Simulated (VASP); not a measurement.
Input of a VASP 6.6.1 run:

The input INCAR:

```
SYSTEM = Bi2Te3
PREC = Accurate ; ENCUT = 520
EDIFF = 1E-6 ; ISMEAR = -1
SIGMA = 0.05 ; LREAL = .False.
LASPH = .True. ; NELM = 100
ALGO = Normal ; ISIF = 2
LWAVE = .False. ; LCHARG = .True.
LELF = .True. ; LVHAR = .True.
NBANDS = 32
```

KPOINTS

```
Automatic mesh
0
Gamma
  7 7 7
  0 0 0
```

Contents of POSCAR:

```
Bi2Te3
1.0
    2.1769968414      1.2568897124      9.9564322339
   -2.1769968414      1.2568897124      9.9564322339
    0.0000000000     -2.5137794248      9.9564322339
Bi Te
2 3
Direct
    0.5997747085      0.5997747085      0.5997747085
    0.4002252915      0.4002252915      0.4002252915
    0.7910166439      0.7910166439      0.7910166439
    0.2089833561      0.2089833561      0.2089833561
    0.0000000000      0.0000000000      0.0000000000
```

Potentials or basis: VASP PAW LDA potentials, release 64 (Bi_d, Te).

Command:

```bash
$ cat potpaw_LDA.64/Bi_d/POTCAR potpaw_LDA.64/Te/POTCAR > POTCAR
$ mpirun -np 1 vasp_std > vasp.out
```

Question: What does it give for the pressure?

Answer: 0.1 GPa.

Question: What does it give for the band gap on the k mesh?

Answer: 0.14 eV.

Question: Predict the largest force.

Answer: 0.036 eV/Å.

Forces in eV/Å, atoms in the order of the input:
```
Bi   0.000  0.000  0.015
Bi   0.000  0.000 -0.015
Te   0.000  0.000  0.036
Te   0.000  0.000 -0.036
Te   0.000  0.000  0.000
```

Caveat: spin-orbit coupling is left out, which moves the levels of the heavy elements.

**The experiment to reproduce.**

“Vacancy and Antisite-Induced Ferromagnetism in Liquid-Phase Exfoliated Bi2Te3”, 2024, arxiv:2412.10539 quotes, for a bulk crystal of Bi2Te3: band gap 0.17 eV.

Against the measured gap of Bi2Te3, 0.17 eV (quoted in “Vacancy and Antisite-Induced Ferromagnetism in Liquid-Phase Exfoliated Bi2Te3”, 2024, arxiv:2412.10539), the calculated 0.14 eV is off by -0.03 eV. Spin-orbit coupling on Bi, Te is left out. The value is that of LDA on a finite k mesh, which can miss the band edges, without temperature or zero-point motion. Semilocal functionals fall short of measured gaps as a rule.

Cost: the LDA single point behind this (5 atoms in its input) took 10 min on one MPI rank of Intel Xeon 6975P-C (Granite Rapids). The host was shared, so the time is rough.
